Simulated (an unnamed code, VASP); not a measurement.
## GaAs in VASP and in the unnamed code

```xyz
2
Lattice="0.0000 2.6602 3.1922 2.6602 0.0000 3.1922 2.6602 2.6602 0.0000" Properties=species:S:1:pos:R:3 pbc="T T T"
Ga    0.0000    0.0000    0.0000
As    3.9903    3.9903    4.7883
```

Alike in both runs: task single point; functional r2SCAN; k mesh 10 × 10 × 10; occupations gaussian, width 0.05 eV; no spin polarisation.

|  | VASP | unnamed code |
| --- | --- | --- |
| version | VASP 6.6.1 | unnamed code |
| potentials or method | VASP PAW PBE potentials, release 64 (Ga_d, As) | scalar-relativistic, plane waves, PAW |
| plane-wave cutoff (eV) | 520 | 500 |
| valence electrons in the cell | 18 | 28 |

```tsv
	VASP	unnamed code	unnamed code less VASP
gap on the k mesh at the Fermi level (eV)	0.16	0.18	+0.019
least direct gap on the mesh (eV)	0.16	0.18	+0.019
pressure (GPa)	0.4	0.3	-0.10
traceless stress, the component that is largest in VASP (GPa)	-10.81	-10.84	-0.023
```

VASP's potentials were made for PBE, not for r2SCAN. The functional is the same, so the differences come from potentials, cutoffs and numerics. VASP's potentials hold 18 valence electrons a cell and the unnamed code's 28, so a difference there can come from the potentials and not from the codes.

Run times:

- unnamed code: 14 s of wall time on 1 thread of an Intel Xeon at 2.7 GHz, started by `dft run input.yaml --threads 1 --pin off --max-ram 2560MiB --backend cpu --events-out ev --progress --plain --runs-dir out`.

Each time is that of a single run on a shared host, so it is rough. A time includes anything else that the run computed. The unnamed code was a development build. These times show the scale of the cost.
